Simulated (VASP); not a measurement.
# Cr (Fm-3m) in VASP: further runs, part 2 of 2

VASP 6.6.1. The steps go on from the part before.

### Step 3. Single point, PBE, collinear spin, ferromagnetic start

File INCAR:

```
SYSTEM = Cr
PREC     = Accurate       ! precision mode
ENCUT    = 520            ! plane-wave cutoff, eV
EDIFF    = 1E-6           ! SCF threshold, eV
ISMEAR   = -1             ! smearing method
SIGMA    = 0.28           ! smearing width, eV
LREAL    = .FALSE.        ! projectors in reciprocal space
LASPH    = .TRUE.         ! aspherical terms in the spheres
NELM     = 150            ! most SCF steps
ALGO     = Normal         ! electronic algorithm
ISIF     = 2              ! what is computed and relaxed
LWAVE    = .FALSE.        ! write WAVECAR
LCHARG   = .FALSE.        ! write CHGCAR
ISPIN    = 2              ! spin polarisation
MAGMOM   = 3              ! initial moments
LORBIT   = 11             ! projections on sites
LMAXMIX  = 4              ! l up to which the mixer works
GGA      = PE             ! functional
NBANDS   = 16             ! bands
```

File KPOINTS:

```
regular mesh
0
G
  20 20 20
  0 0 0
```

File POSCAR:

```
Cr
1.0
    0.0000000000      1.8110967364      1.8110967364
    1.8110967364      0.0000000000      1.8110967364
    1.8110967364      1.8110967364      0.0000000000
Cr
1
Direct
    0.0000000000      0.0000000000      0.0000000000
```

Potentials or basis: VASP PAW PBE potentials, release 64 (Cr_pv).

On the command line:

```bash
$ cat potpaw_PBE.64/Cr_pv/POTCAR > POTCAR
$ mpirun -np 1 vasp_std > vasp.out
```

Wall time 58 s (1 thread of Intel Xeon 6975P-C, shared host); peak memory 0.19 GiB.

The run converged. Its results:

```
Free energy                                           : -9.3416 eV
Pressure                                              : 2.9 GPa
Band gap on the k mesh                                : zero (filled and empty bands overlap)
Net moment                                            : 0.00 μB per cell
Valence electrons inside the program's atomic spheres : Cr 11.01
```

Levels at points of the mesh, in eV from the Fermi level:
Spin up:
| k point | band 3 | band 4 | band 5 | band 6 | band 7 | band 8 | band 9 | band 10 |
| --- | --- | --- | --- | --- | --- | --- | --- | --- |
| (0.00, 0.00, 0.00) | -42.41 | -7.58 | -0.48 | -0.48 | -0.48 | 1.28 | 1.28 | 7.49 |
| (0.50, 0.00, 0.00) | -42.52 | -3.97 | -0.60 | -0.60 | 0.75 | 2.48 | 2.48 | 7.48 |
| (0.50, 0.50, 0.00) | -42.71 | -4.17 | -3.33 | 2.45 | 2.80 | 2.80 | 3.62 | 7.49 |
Spin down:
```csv
k point,band 4,band 5,band 6,band 7,band 8,band 9
"(0.00, 0.00, 0.00)",-7.58,-0.48,-0.48,-0.48,1.28,1.28
"(0.50, 0.00, 0.00)",-3.97,-0.60,-0.60,0.75,2.48,2.48
"(0.50, 0.50, 0.00)",-4.17,-3.33,2.45,2.80,2.80,3.63
```

Caveat: the starting moments collapsed, and a magnetic state may lie lower.

### Step 4. Single point, PBE, collinear spin, ferromagnetic start

File INCAR:

```
  PREC = Accurate
  ENCUT = 520
  EDIFF = 1E-6
  ISMEAR = -1
  SIGMA = 0.15
  LREAL = F
  LASPH = T
  NELM = 150
  ALGO = Normal
  ISIF = 2
  LWAVE = F
  LCHARG = T
  ISPIN = 2
  MAGMOM = 3
  LORBIT = 11
  LMAXMIX = 4
  GGA = PE
  LELF = T
  LVHAR = T
  NBANDS = 16
```

File KPOINTS:

```
regular mesh
0
Gamma
  20 20 20
```

POSCAR is that of step 3.

On the command line:

```bash
$ cat potpaw_PBE.64/Cr_pv/POTCAR > POTCAR
$ mpirun -np 1 vasp_std > vasp.out
```

Run time: 56 s. Hardware: 1 thread of Intel Xeon 6975P-C, shared host; peak memory 0.19 GiB.

It converged, with:

- Free energy: -9.1886 eV
- Pressure: 0.3 GPa
- Band gap on the k mesh: zero (filled and empty bands overlap)
- Net moment: 0.00 μB per cell
- Valence electrons inside the program's atomic spheres: Cr 11.01

Levels at points of the mesh, in eV from the Fermi level:
Spin up:
```
           k point  band 4  band 5  band 6  band 7  band 8  band 9
(0.00, 0.00, 0.00)   -7.53   -0.45   -0.45   -0.45    1.31    1.31
(0.50, 0.00, 0.00)   -3.93   -0.57   -0.57    0.80    2.50    2.50
(0.50, 0.50, 0.00)   -4.13   -3.29    2.48    2.82    2.82    3.68
```
Spin down:
```
           k point  band 2  band 3  band 4  band 5  band 6  band 7  band 8  band 9  band 10  band 11
(0.00, 0.00, 0.00)  -42.39  -42.39   -7.53   -0.45   -0.45   -0.45    1.30    1.30     7.50    19.77
(0.50, 0.00, 0.00)  -42.50  -42.50   -3.93   -0.57   -0.57    0.80    2.50    2.50     7.49     9.34
(0.50, 0.50, 0.00)  -42.69  -42.69   -4.13   -3.29    2.47    2.81    2.81    3.67     7.49    12.33
```

Caveat: the starting moments collapsed, and a magnetic state may lie lower.

### Step 5. Single point, PBE, collinear spin, ferromagnetic start

Edit INCAR of step 4 so:

```diff
@@ -3,4 +3,4 @@
   EDIFF = 1E-6
-  ISMEAR = -1
-  SIGMA = 0.15
+  ISMEAR = 1
+  SIGMA = 0.2
   LREAL = F
```

KPOINTS is that of step 4.

POSCAR is that of step 4.

Potentials or basis: VASP PAW PBE potentials, release 64 (Cr_pv).

On the command line:

```bash
$ cat potpaw_PBE.64/Cr_pv/POTCAR > POTCAR
$ mpirun -np 1 vasp_std > vasp.out
```

OUTCAR:

```text
PREC = Accurate
   ENCUT = 520
   EDIFF = 1E-6
   ISMEAR = 1
   LREAL = F
   LASPH = T
   NELM = 150
   ISIF = 2
   ISPIN = 2
   LORBIT = 11
   GGA = PE

 ion  position               nearest neighbor table
   1  0.000  0.000  0.000-

  LATTYP: Found a face centered cubic cell.
 ALAT       =     3.6221934728

  Lattice vectors:

 A1 = (   0.0000000000,   1.8110967364,   1.8110967364)
 A2 = (   1.8110967364,   0.0000000000,   1.8110967364)
 A3 = (   1.8110967364,   1.8110967364,   0.0000000000)
[... 1118 lines left out ...]
  --------------------------------------------------------------------------------------
  -------------------------------------------------------------------------------------
  Total       -0.0394079     -0.0394079     -0.0394079     -0.0000000     -0.0000000      0.0000000
  in kB       -5.3142108     -5.3142108     -5.3142108     -0.0000000     -0.0000000      0.0000000
  external PRESSURE =      -5.3142108 kB  Pullay stress =       0.0000000 kB

 VOLUME and BASIS-vectors are now :
 -----------------------------------------------------------------------------
  energy-cutoff  :      520.00
  volume of cell :       11.88
      direct lattice vectors                 reciprocal lattice vectors
     0.000000000  1.811096736  1.811096736    -0.276075811  0.276075811  0.276075811
     1.811096736  0.000000000  1.811096736     0.276075811 -0.276075811  0.276075811
     1.811096736  1.811096736  0.000000000     0.276075811  0.276075811 -0.276075811

 POSITION                                       TOTAL-FORCE (eV/Angst)
 -----------------------------------------------------------------------------------
      0.00000      0.00000      0.00000         0.000000      0.000000      0.000000
 -----------------------------------------------------------------------------------
    total drift:                                0.000000     -0.000000      0.000000

  FREE ENERGIE OF THE ION-ELECTRON SYSTEM (eV)
  ---------------------------------------------------
  free  energy   TOTEN  =        -9.1229532082 eV

  energy  without entropy=       -9.1220441066  energy(sigma->0) =       -9.12265017

 total charge

# of ion       s       p       d       tot
------------------------------------------
    1        0.441   6.373   4.198  11.012

 magnetization (x)

# of ion       s       p       d       tot
------------------------------------------
    1        0.000   0.000   0.003   0.003
```

OSZICAR:

```text
N       E                     dE             d eps       ncg     rms          rms(c)
DAV:   1     0.814979159716E+02    0.81498E+02   -0.62290E+03 16800   0.857E+02
DAV:   2    -0.815564199568E+01   -0.89654E+02   -0.85197E+02 17864   0.246E+02
DAV:   3    -0.966552059590E+01   -0.15099E+01   -0.15061E+01 18560   0.351E+01
DAV:   4    -0.967090299491E+01   -0.53824E-02   -0.53823E-02 19424   0.209E+00
DAV:   5    -0.967094359789E+01   -0.40603E-04   -0.40603E-04 18976   0.163E-01    0.156E+01
DAV:   6    -0.907277567268E+01    0.59817E+00   -0.19801E+00 16696   0.235E+01    0.342E+00
DAV:   7    -0.911184672030E+01   -0.39071E-01   -0.10725E-01 17480   0.306E+00    0.248E+00
DAV:   8    -0.912302105609E+01   -0.11174E-01   -0.61196E-03 17888   0.103E+00    0.902E-01
DAV:   9    -0.912219190024E+01    0.82916E-03   -0.27560E-03 18984   0.723E-01    0.225E-01
DAV:  10    -0.912289574681E+01   -0.70385E-03   -0.77518E-04 17656   0.252E-01    0.792E-02
DAV:  11    -0.912293611464E+01   -0.40368E-04   -0.16753E-05 19416   0.342E-02    0.425E-02
DAV:  12    -0.912295268292E+01   -0.16568E-04   -0.50707E-06 17712   0.355E-02    0.131E-02
DAV:  13    -0.912295320821E+01   -0.52529E-06   -0.18099E-06 17432   0.114E-02
   1 F= -.91229532E+01 E0= -.91226502E+01  d E =-.909102E-03  mag=     0.0013
```

stdout:

```text
POSCAR found type information on POSCAR Cr
 POSCAR found :  1 types and       1 ions
 scaLAPACK will be used
 LDA part: xc-table for (Slater+PW92), standard interpolation
 POSCAR, INCAR and KPOINTS ok, starting setup
 FFT: planning ... GRIDC
 FFT: planning ... GRID_SOFT
 FFT: planning ... GRID
 WAVECAR not read
 entering main loop
```

Run time: 60 s. Hardware: 1 thread of Intel Xeon 6975P-C, shared host; peak memory 0.19 GiB.

Results:

- Free energy: -9.1230 eV
- Pressure: -0.5 GPa
- Band gap on the k mesh: zero (filled and empty bands overlap)
- Net moment: 0.00 μB per cell
- Valence electrons inside the program's atomic spheres: Cr 11.01

Caveat: the starting moments collapsed, and a magnetic state may lie lower.
